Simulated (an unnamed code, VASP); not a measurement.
One calculation of Sc, two programs

```
Sc
1.0
     0.00000    2.75552    2.75552
     2.75552    0.00000    2.75552
     2.75552    2.75552    0.00000
Sc
2
Direct
  0.87500 0.87500 0.87500
  0.12500 0.12500 0.12500
```

Change from the starting cell: volume scaled by 0.6, LAPW.

Alike in both runs: task single point; functional PBE; k mesh 12 × 12 × 12; occupations fermi-dirac, width 0.08 eV; no spin polarisation.

|  | VASP | unnamed code |
| --- | --- | --- |
| version | VASP 6.6.1 | unnamed code |
| potentials or method | VASP PAW PBE potentials, release 64 (Sc_sv), cutoff 520 eV | all-electron LAPW, scalar-relativistic |

```csv
,VASP,unnamed code,unnamed code less VASP
pressure (GPa),8.9,8.4,-0.52
```

The unnamed code ran all-electron here, and VASP with PAW potentials.

Cost of the runs:

|  | VASP | unnamed code |
| --- | --- | --- |
| wall time | not given | 9.6 s |
| run on | 1 core | 1 thread |
| processor | virtual AMD Turin | Intel Xeon 6975P-C (Granite Rapids) |
| launch command | `mpirun -np 1 vasp_std > vasp.out` | `dft run input.yaml --threads 1 --pin off --max-ram 2048MiB --backend cpu --events-out ev --progress --plain --runs-dir out` |

Each time is that of a single run on a host shared with other jobs, which can slow it. A run may also have computed things that aren't shown. The unnamed code was a development build. These times show the scale of the cost.
